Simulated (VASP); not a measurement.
Write the native input for VASP 6.6.1 that does the following.

* Task: single point
* Functional: PBE
* Potentials or basis: VASP PAW PBE potentials, release 64 (Pb_d, Te)
* Cutoff: 500 eV
* k mesh: 4 × 4 × 4
* Occupations: gaussian, width 0.1 eV
* Spin: no spin polarisation
* Dipole correction: no
* Further INCAR settings: ALGO = Normal; EDIFF = 1e-06; NBANDS = 28

The structure of TePb lies in POSCAR:

```
TePb
1.0
    4.6456710732      0.0000000000      0.0000000000
    0.0000000000      4.6456710732      0.0000000000
    0.0000000000      0.0000000000      6.5699709960
Pb Te
2 2
Direct
    0.0000000000      0.0000000000      0.0000000000
    0.5000000000      0.5000000000      0.5000000000
    0.5000000000      0.5000000000      0.0000000000
    0.0000000000      0.0000000000      0.5000000000
```

The input as run:

INCAR

```
  ALGO = Normal
  EDIFF = 1E-6
  ENCUT = 500
  GGA = PE
  GGA_COMPAT = False
  ISIF = 2
  ISMEAR = 0
  LASPH = True
  LCHARG = False
  LREAL = False
  LWAVE = False
  NBANDS = 28
  NELM = 120
  PREC = Accurate
  SIGMA = 0.1
```

KPOINTS

```
k-points
0
Gamma
  4 4 4
```

Potentials or basis: VASP PAW PBE potentials, release 64 (Pb_d, Te).

Run with:

```bash
$ cat potpaw_PBE.64/Pb_d/POTCAR potpaw_PBE.64/Te/POTCAR > POTCAR
$ mpirun -np 1 vasp_std > vasp.out
```

Results of the run:

The pressure is -0.1 GPa and the band gap on the k mesh is 0.83 eV.

Caveat: spin-orbit coupling is left out, which moves the levels of the heavy elements.

Run time: 96 s on 1 thread of Intel Xeon 8481C, with other jobs on the host, peak memory 0.26 GiB.
